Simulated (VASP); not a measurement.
**RaS: single point with PBE**

RaS:

```
Ra S
1.0
     4.49040    0.00000    0.00000
    -2.24520    3.88880    0.00000
     0.00000    0.00000    4.08380
Ra S
1 1
Direct
  0.00000 0.00000 0.00000
  0.66667 0.33333 0.50000
```

```json
{
 "Program": "VASP 6.6.1",
 "Task": "single point",
 "Functional": "PBE",
 "Potentials or basis": "VASP PAW PBE potentials, release 64 (Ra_sv, S)",
 "Cutoff": "500 eV",
 "k mesh": "6 × 6 × 6",
 "Occupations": "gaussian, width 0.05 eV",
 "Spin": "no spin polarisation"
}
```

```json
{"Pressure": "0.1 GPa", "Band gap on the k mesh": "2.03 eV"}
```

Stress tensor (GPa, compression positive):
```
0.05 0.00 0.00
0.00 0.05 0.00
0.00 0.00 0.15
```

Levels at points of the mesh, in eV from the valence-band top:
| k point | band 4 | band 5 | band 6 | band 7 | band 8 | band 9 | band 10 | band 11 | band 12 | band 13 |
| --- | --- | --- | --- | --- | --- | --- | --- | --- | --- | --- |
| (0.00, 0.00, 0.00) | -10.19 | -10.03 | -0.74 | -0.74 | 0.00 | 2.03 | 2.58 | 5.73 | 5.73 | 7.26 |
| (0.50, 0.00, 0.00) | -9.91 | -9.22 | -1.92 | -0.64 | -0.37 | 2.44 | 5.41 | 6.11 | 6.45 | 6.58 |
| (0.00, 0.00, 0.50) | -10.07 | -8.89 | -2.41 | -0.69 | -0.69 | 4.30 | 4.30 | 4.52 | 5.03 | 5.03 |
| (0.50, 0.00, 0.50) | -10.21 | -10.06 | -1.41 | -1.17 | -1.01 | 3.76 | 4.94 | 7.55 | 7.57 | 8.15 |

Wall time 22 s on 1 thread of AMD EPYC 9R45 96-Core Processor (Zen 5) (shared host), peak memory 0.18 GiB.

Caveat: spin-orbit coupling is left out, which moves the levels of the heavy elements. A k mesh can miss the band edges.
